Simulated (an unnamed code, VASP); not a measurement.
**Si2W: VASP beside the unnamed code**

INCAR

```
SYSTEM = Si2W
PREC = Accurate ; ENCUT = 520
EDIFF = 1E-6 ; ISMEAR = 0
SIGMA = 0.15 ; LREAL = .FALSE.
LASPH = .TRUE. ; NELM = 100
ALGO = Normal ; ISIF = 2
LWAVE = .FALSE. ; LCHARG = .FALSE.
GGA = PS ; NBANDS = 43
```

The input KPOINTS:

```
regular mesh
0
G
  12 12 6
  0 0 0
```

Contents of POSCAR:

```
Si2W
1.0
    4.6904887667      0.0000000000      0.0000000000
   -2.3452443834      4.0620824282      0.0000000000
    0.0000000000      0.0000000000      6.7683901565
Si W
6 3
Direct
    0.8361793875      0.6723587749      0.5000000000
    0.1638206125      0.8361793875      0.8333333333
    0.6723587749      0.8361793875      0.1666666667
    0.1638206125      0.3276412251      0.5000000000
    0.8361793875      0.1638206125      0.8333333333
    0.3276412251      0.1638206125      0.1666666667
    0.0000000000      0.5000000000      0.1666666667
    0.5000000000      0.5000000000      0.8333333333
    0.5000000000      0.0000000000      0.5000000000
```

Input for the unnamed code:

```yaml
crystal:
  lattice:
    - [4.6904887667, 0.0, 0.0]
    - [-2.3452443834, 4.0620824282, 0.0]
    - [0.0, 0.0, 6.7683901565]
  atoms:
    - { symbol: Si, position: [0.8361793875, 0.6723587749, 0.5] }
    - { symbol: Si, position: [0.1638206125, 0.8361793875, 0.8333333333] }
    - { symbol: Si, position: [0.6723587749, 0.8361793875, 0.1666666667] }
    - { symbol: Si, position: [0.1638206125, 0.3276412251, 0.5] }
    - { symbol: Si, position: [0.8361793875, 0.1638206125, 0.8333333333] }
    - { symbol: Si, position: [0.3276412251, 0.1638206125, 0.1666666667] }
    - { symbol: W, position: [0.0, 0.5, 0.1666666667] }
    - { symbol: W, position: [0.5, 0.5, 0.8333333333] }
    - { symbol: W, position: [0.5, 0.0, 0.5] }
basis:
  ecutwfc: 420
kpoints:
  mp_grid: { grid: [12, 12, 6] }
hamiltonian:
  xc: pbesol
scf:
  occupations: { method: gaussian, width: 0.15 }
output:
  forces: true
  stress: true
  eigenvalues: true
```

Change from the starting cell: strain +0.025 along x and y, +0.025 along z, atoms carried along.

Alike in both runs: task single point; functional PBEsol; k mesh 12 × 12 × 6; occupations gaussian, width 0.15 eV; no spin polarisation.

|  | VASP | unnamed code |
| --- | --- | --- |
| version | VASP 6.6.1 | unnamed code |
| potentials or method | VASP PAW PBE potentials, release 64 (Si, W_sv) | scalar-relativistic, plane waves, PAW |
| plane-wave cutoff (eV) | 520 | 420 |
| valence electrons in the cell | 66 | 66 |

```csv
,VASP,unnamed code,unnamed code less VASP
pressure (GPa),-14.6,-14.8,-0.24
"traceless stress, the component that is largest in VASP (GPa)",-0.75,-0.79,-0.037
rms of the force components (eV/Å),0.018,0.019,+0.0008
```

VASP's potentials were made for PBE, not for PBEsol. Atom by atom the forces differ by 0.001 eV/Å (rms over components).

Neither program's run includes spin-orbit coupling.

How long it took:

- unnamed code: 6.2 s of wall time on 2 threads of an AMD EPYC 9R45 (Zen 5), started by `dft run input.yaml --threads 2 --pin off --max-ram 5120MiB --backend cpu --events-out ev --progress --plain --runs-dir out`.

Each run was timed once on a shared host, so it is rough. A run may also have computed things that aren't shown. The unnamed code was a development build.
